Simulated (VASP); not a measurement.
Here is a VASP 6.6.1 calculation.

Contents of INCAR:

```
SYSTEM = TePt2
  PREC = Accurate
  ENCUT = 500
  EDIFF = 1E-6
  ISMEAR = 0
  SIGMA = 0.2
  LREAL = .FALSE.
  LASPH = .TRUE.
  NELM = 120
  ALGO = Normal
  ISIF = 2
  LWAVE = .FALSE.
  LCHARG = .FALSE.
  GGA = PE
  NBANDS = 20
  GGA_COMPAT = .FALSE.
```

The input KPOINTS:

```
regular mesh
0
G
  6 6 5
  0 0 0
```

File POSCAR:

```
TePt2
1.0
    4.4497543069      0.0000000033      0.0000000000
   -2.2248771563      3.8536002687      0.0000000000
    0.0000000000      0.0000000000      3.5182738148
Te Pt
1 2
Direct
    0.0000000000      0.0000000000      0.0000000000
    0.3333333333      0.6666666667      0.5000000000
    0.6666666667      0.3333333333      0.5000000000
```

Potentials or basis: VASP PAW PBE potentials, release 64 (Te, Pt).

The run is started by

```console
$ cat potpaw_PBE.64/Te/POTCAR potpaw_PBE.64/Pt/POTCAR > POTCAR
$ mpirun -np 1 vasp_std > vasp.out
```

Estimate the pressure.

0.2 GPa.

Estimate the band gap on the k mesh.

zero (bands 13 and 14 overlap by 1.06 eV).

Stress tensor (GPa, compression positive):
```
 0.44  0.00  0.00
 0.00  0.44  0.00
 0.00  0.00 -0.39
```

Caveat: spin-orbit coupling is left out, which moves the levels of the heavy elements.

Cost: the PBE single point behind this (3 atoms in its input) needed 17 s of wall time on one MPI rank of Intel Xeon 8481C. The host was shared with other jobs.
